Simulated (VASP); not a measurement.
A run of VASP 6.6.1:

File INCAR:

```
PREC = Accurate
ENCUT = 600
EDIFF = 1E-6
ISMEAR = -1
SIGMA = 0.02
LREAL = False
LASPH = True
NELM = 120
ALGO = Normal
ISIF = 2
LWAVE = False
LCHARG = False
GGA = PE
NBANDS = 26
GGA_COMPAT = False
```

Contents of KPOINTS:

```
regular mesh
0
Gamma
  12 12 6
```

File POSCAR:

```
ZnO
1.0
    3.4064903979      0.0000000001      0.0000000000
   -1.7032451990      2.8018873799      0.0000000000
    0.0000000000      0.0000000000      5.2109518246
Zn O
2 2
Direct
    0.3307996556      0.6615993111     -0.0053599358
    0.6692003444      0.3384006889      0.4946400642
    0.3277201848      0.6554403695      0.3803599358
    0.6722798152      0.3445596305      0.8803599358
```

Potentials or basis: VASP PAW PBE potentials, release 64 (Zn, O).

Command:

```console
$ cat potpaw_PBE.64/Zn/POTCAR potpaw_PBE.64/O/POTCAR > POTCAR
$ mpirun -np 1 vasp_std > vasp.out
```

Hardware: 1 thread of Oxide Virtual Turin-like Processor, with other jobs on the host.

Q: Estimate the wall time of this run.

A: It took 2.5 min on 1 thread of Oxide Virtual Turin-like Processor (shared host), peak memory 0.31 GiB. Counts: scf iterations 15, k points 172.
